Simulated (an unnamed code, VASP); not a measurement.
# Ga2Cu in VASP and in the unnamed code

```
CELL_PARAMETERS angstrom
2.81397 0.00000 0.00000
0.00000 2.81397 0.00000
0.00000 0.00000 5.80592
ATOMIC_POSITIONS crystal
Ga 0.50000 0.50000 0.29500
Ga 0.50000 0.50000 0.70500
Cu 0.00000 0.00000 0.00000
```

Alike in both runs: task single point; functional r2SCAN; k mesh 9 × 9 × 5; occupations methfessel-paxton of order 1, width 0.0446 eV; no spin polarisation.

```csv
,VASP,unnamed code
version,VASP 6.6.1,unnamed code
potentials or method,"VASP PAW PBE potentials, release 64 (Ga_d, Cu_sv_GW)",PAW plane waves
plane-wave cutoff (eV),900,500
valence electrons in the cell,45,45
```

VASP gave:

| Item | Value |
| --- | --- |
| pressure (GPa) | -1.5 |
| traceless stress, the component that is largest in VASP (GPa) | 1.95 |
| rms of the force components (eV/Å) | 0.469 |

Task: Estimate the unnamed code's values.

Result: Pressure (GPa): -1.4; traceless stress, the component that is largest in VASP (GPa): 1.90; rms of the force components (eV/Å): 0.462.

VASP's potentials were made for PBE, not for r2SCAN. Atom by atom the forces differ by 0.007 eV/Å (rms over components).
